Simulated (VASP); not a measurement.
# SiNi3 (Pm-3m) in VASP: settings compared, part 2 of 2

VASP 6.6.1. Earlier steps stand in the parts before.

**4. Single point, r2SCAN, collinear spin, ferromagnetic start**

This run uses another cell than the first one, of 11.11 Å³/atom.

File POSCAR:

```
SiNi3
1.0
    3.5420000000      0.0000000000      0.0000000000
    0.0000000000      3.5420000000      0.0000000000
    0.0000000000      0.0000000000      3.5420000000
Ni Si
3 1
Direct
    0.5000000000      0.5000000000      0.0000000000
    0.5000000000      0.0000000000      0.5000000000
    0.0000000000      0.5000000000      0.5000000000
    0.0000000000      0.0000000000      0.0000000000
```

File INCAR.step1:

```
  PREC = Accurate
  ENCUT = 760
  ISMEAR = -1
  SIGMA = 0.05
  LREAL = F
  LASPH = T
  NELM = 200
  ISPIN = 2
  MAGMOM = 1 1 1 0
  LMAXMIX = 4
  NBANDS = 41
  GGA = PE
  ALGO = Normal
  EDIFF = 1E-5
  LWAVE = T
  LCHARG = F
  GGA_COMPAT = F
```

File INCAR.step2:

```
  PREC = Accurate
  ENCUT = 760
  EDIFF = 1E-6
  ISMEAR = -1
  SIGMA = 0.05
  LREAL = F
  LASPH = T
  NELM = 200
  ALGO = Normal
  ISIF = 2
  LWAVE = F
  LCHARG = T
  ISPIN = 2
  MAGMOM = 1 1 1 0
  LORBIT = 11
  LMAXMIX = 4
  METAGGA = R2SCAN
  LMIXTAU = T
  LELF = T
  LVHAR = T
  NBANDS = 41
  ISTART = 1
  GGA_COMPAT = F
```

File KPOINTS:

```
regular mesh
0
Gamma
  8 8 8
```

Potentials or basis: VASP PAW PBE potentials, release 64 (Ni_sv_GW, Si).

Run with:

```sh
> cat potpaw_PBE.64/Ni_sv_GW/POTCAR potpaw_PBE.64/Si/POTCAR > POTCAR
> cp INCAR.step1 INCAR
> mpirun -np 1 vasp_std > vasp.out
> cp INCAR.step2 INCAR
> mpirun -np 1 vasp_std > vasp.out
```

OUTCAR:

```text
PREC = Accurate
   ENCUT = 760
   EDIFF = 1E-6
   ISMEAR = -1
   LREAL = F
   LASPH = T
   NELM = 200
   ISIF = 2
   ISPIN = 2
   LORBIT = 11
   METAGGA = R2SCAN
   ISTART = 1

 ion  position               nearest neighbor table
   1  0.500  0.500  0.000-   2 2.50   3 2.50   4 2.50   2 2.50   3 2.50   2 2.50   4 2.50   2 2.50
                             3 2.50   4 2.50   3 2.50   4 2.50
   2  0.500  0.000  0.500-   1 2.50   3 2.50   4 2.50   1 2.50   4 2.50   1 2.50   3 2.50   1 2.50
                             3 2.50   4 2.50   4 2.50   3 2.50
   3  0.000  0.500  0.500-   1 2.50   2 2.50   4 2.50   1 2.50   4 2.50   2 2.50   4 2.50   4 2.50
                             1 2.50   2 2.50   1 2.50   2 2.50
   4  0.000  0.000  0.000-   1 2.50   2 2.50   3 2.50   2 2.50   3 2.50   1 2.50   3 2.50   3 2.50
                             1 2.50   2 2.50   2 2.50   1 2.50

  LATTYP: Found a simple cubic cell.
 ALAT       =     3.5420000000

  Lattice vectors:

 A1 = (   3.5420000000,   0.0000000000,   0.0000000000)
 A2 = (   0.0000000000,   3.5420000000,   0.0000000000)
 A3 = (   0.0000000000,   0.0000000000,   3.5420000000)

Analysis of symmetry for initial positions (statically):
=====================================================================
 Subroutine PRICEL returns:
 Original cell was already a primitive cell.

 Routine SETGRP: Setting up the symmetry group for a
 simple cubic supercell.

 Subroutine GETGRP returns: Found 48 space group operations
 (whereof 48 operations were pure point group operations)
 out of a pool of 48 trial point group operations.

The static configuration has the point symmetry O_h .

Analysis of symmetry for dynamics (positions and initial velocities):
=====================================================================
 Subroutine PRICEL returns:
 Original cell was already a primitive cell.

 Routine SETGRP: Setting up the symmetry group for a
 simple cubic supercell.
[... 172 lines left out ...]

 val. band max:        8.9040126591   @ k =   0.5000   0.3750   0.3750
 cond. band min:       8.9088327626   @ k =   0.5000   0.3750   0.3750
 fundamental gap:      0.0048201035
 Fermi energy:         8.9077168506

 spin component 1

 k-point     1 :       0.0000    0.0000    0.0000
  band No.  band energies     occupation
      1     -97.8795      1.00000
      2     -97.8474      1.00000
      3     -97.8474      1.00000
      4     -56.8671      1.00000
      5     -56.8671      1.00000
      6     -56.8671      1.00000
[... 1045 lines left out ...]
     40      24.0955      0.00000
     41      26.5258      0.00000

 [... further k-points ...]

 spin component 2

 k-point     1 :       0.0000    0.0000    0.0000
  band No.  band energies     occupation
      1     -97.8779      1.00000
      2     -97.8457      1.00000
      3     -97.8457      1.00000
      4     -56.8656      1.00000
      5     -56.8656      1.00000
      6     -56.8656      1.00000
[... 1045 lines left out ...]
     40      24.0956      0.00000
     41      26.4929      0.00000

 [... further k-points ...]

------------------------ aborting loop because EDIFF is reached ----------------------------------------

  FORCE on cell =-STRESS in cart. coord.  units (eV):
  Direction    XX          YY          ZZ          XY          YZ          ZX
  --------------------------------------------------------------------------------------
  -------------------------------------------------------------------------------------
  Total       -3.9497448     -3.9497448     -3.9497448     -0.0000000      0.0000000      0.0000000
  in kB     -142.4078562   -142.4078562   -142.4078562     -0.0000000      0.0000000      0.0000000
  external PRESSURE =    -142.4078562 kB  Pullay stress =       0.0000000 kB

 VOLUME and BASIS-vectors are now :
 -----------------------------------------------------------------------------
  energy-cutoff  :      760.00
  volume of cell :       44.44
      direct lattice vectors                 reciprocal lattice vectors
     3.542000000  0.000000000  0.000000000     0.282326369  0.000000000  0.000000000
     0.000000000  3.542000000  0.000000000     0.000000000  0.282326369  0.000000000
     0.000000000  0.000000000  3.542000000     0.000000000  0.000000000  0.282326369

 POSITION                                       TOTAL-FORCE (eV/Angst)
 -----------------------------------------------------------------------------------
      1.77100      1.77100      0.00000         0.000000      0.000000      0.000000
      1.77100      0.00000      1.77100         0.000000      0.000000      0.000000
      0.00000      1.77100      1.77100         0.000000      0.000000      0.000000
      0.00000      0.00000      0.00000         0.000000      0.000000      0.000000
 -----------------------------------------------------------------------------------
    total drift:                                0.000000     -0.000000     -0.000000

  FREE ENERGIE OF THE ION-ELECTRON SYSTEM (eV)
  ---------------------------------------------------
  free  energy   TOTEN  =       -49.0990849825 eV

  energy  without entropy=      -49.0794635577  energy(sigma->0) =      -49.08927427

 total charge

# of ion       s       p       d       f       tot
--------------------------------------------------
    1        2.218   6.317   7.872   0.004  16.411
    2        2.218   6.317   7.872   0.004  16.411
    3        2.218   6.317   7.872   0.004  16.411
    4        0.715   0.817   0.000   0.000   1.531
--------------------------------------------------
tot          7.368  19.768  23.616   0.013  50.765

 magnetization (x)

# of ion       s       p       d       f       tot
--------------------------------------------------
    1       -0.000  -0.000   0.001  -0.000   0.001
    2       -0.000  -0.000   0.001  -0.000   0.001
    3       -0.000  -0.000   0.001  -0.000   0.001
    4       -0.000  -0.000   0.000   0.000  -0.000
--------------------------------------------------
tot         -0.000  -0.000   0.003  -0.000   0.003
```

OSZICAR.step1:

```text
N       E                     dE             d eps       ncg     rms          rms(c)
DAV:   1     0.128048337491E+04    0.12805E+04   -0.36536E+04  9047   0.628E+03
DAV:   2     0.119453992406E+03   -0.11610E+04   -0.11167E+04 10388   0.148E+03
DAV:   3    -0.278690684510E+02   -0.14732E+03   -0.14018E+03 11339   0.736E+02
DAV:   4    -0.372309789046E+02   -0.93619E+01   -0.91717E+01 11125   0.170E+02
DAV:   5    -0.378175293837E+02   -0.58655E+00   -0.58433E+00 10626   0.388E+01    0.309E+01
DAV:   6    -0.420254365972E+02   -0.42079E+01   -0.11720E+02  8984   0.620E+02    0.346E+01
DAV:   7    -0.262727227834E+02    0.15753E+02   -0.65192E+01  8407   0.388E+02    0.495E+00
DAV:   8    -0.265276252192E+02   -0.25490E+00   -0.35810E+00 11088   0.450E+01    0.213E+00
DAV:   9    -0.265024385078E+02    0.25187E-01   -0.21039E-01 10984   0.147E+01    0.773E-01
DAV:  10    -0.265036045159E+02   -0.11660E-02   -0.16811E-02 11216   0.471E+00    0.482E-01
DAV:  11    -0.265048762055E+02   -0.12717E-02   -0.10541E-03 10720   0.872E-01    0.238E-01
DAV:  12    -0.265048913660E+02   -0.15161E-04   -0.27290E-04  9984   0.708E-01    0.478E-02
DAV:  13    -0.265048917160E+02   -0.34994E-06   -0.21349E-05  5000   0.278E-01
   1 F= -.26504892E+02 E0= -.26495426E+02  d E =-.189316E-01  mag=     0.0005
```

It took 4.9 min on 1 thread of Intel Xeon 6975P-C (Granite Rapids), shared host; peak memory 0.34 GiB.

What came out:

* Free energy: -49.0991 eV
* Pressure: -14.2 GPa
* Band gap on the k mesh: zero (filled and empty bands overlap)
* Net moment: 0.00 μB per cell
* Valence electrons inside the program's atomic spheres: Ni 16.41; Si 1.53

Levels at points of the mesh, in eV from the Fermi level:
Spin up:
```tsv
k point	band 26	band 27	band 28	band 29	band 30	band 31	band 32	band 33
(0.00, 0.00, 0.00)	-0.71	-0.71	-0.34	0.04	0.04	0.04	4.94	6.39
(0.50, 0.00, 0.00)	-1.29	-1.18	-0.64	0.04	3.62	3.62	5.33	5.33
(0.50, 0.50, 0.00)	-1.49	-1.10	-1.01	-0.92	0.61	0.61	5.65	6.59
(0.50, 0.50, 0.50)	-1.24	-1.24	-0.51	-0.21	-0.21	-0.21	1.23	4.05
```
Spin down:
| k point | band 25 | band 26 | band 27 | band 28 | band 29 | band 30 | band 31 | band 32 | band 33 | band 34 |
| --- | --- | --- | --- | --- | --- | --- | --- | --- | --- | --- |
| (0.00, 0.00, 0.00) | -1.00 | -0.71 | -0.71 | -0.34 | 0.04 | 0.04 | 0.04 | 4.94 | 6.39 | 6.39 |
| (0.50, 0.00, 0.00) | -1.29 | -1.29 | -1.17 | -0.64 | 0.04 | 3.62 | 3.62 | 5.33 | 5.33 | 5.45 |
| (0.50, 0.50, 0.00) | -1.49 | -1.49 | -1.10 | -1.01 | -0.91 | 0.61 | 0.61 | 5.65 | 6.59 | 7.82 |
| (0.50, 0.50, 0.50) | -1.51 | -1.23 | -1.23 | -0.51 | -0.21 | -0.21 | -0.21 | 1.23 | 4.05 | 4.05 |

Caveat: the cell stands under tension; the moments typed at the start vanished in this run; the PAW data sets were made with another functional, which shifts forces and pressure a little.

**5. Summary**

| level | cell | cutoff (eV) | smearing | gap on the mesh (eV) | pressure (GPa) | moment (μB) |
| --- | --- | --- | --- | --- | --- | --- |
| PBE+D3(BJ) | a = 3.465 Å, 4 atoms | 690 | fermi-dirac 0.05 eV | none | -0.8 | 0.00 |
| PBE | a = 3.542 Å, 4 atoms | 690 | gaussian 0.014 eV | none | -6.9 | 0.00 |
| r2SCAN | a = 3.542 Å, 4 atoms | 760 | fermi-dirac 0.05 eV | none | -14.2 | 0.00 |

Alike in all rows: task single point; potentials or basis VASP PAW PBE potentials, release 64 (Ni_sv_GW, Si); spin collinear, ferromagnetic start; k mesh 8 × 8 × 8.

Caveats: the moments typed at the start vanished in this run; the cell stands under tension (at least some runs); the PAW data sets were made with another functional, which shifts forces and pressure a little (at least some runs).

Absolute energies hang on the potentials; compare differences alone.

The gap in the log of VASP goes by the Fermi energy; the results here count the filled bands.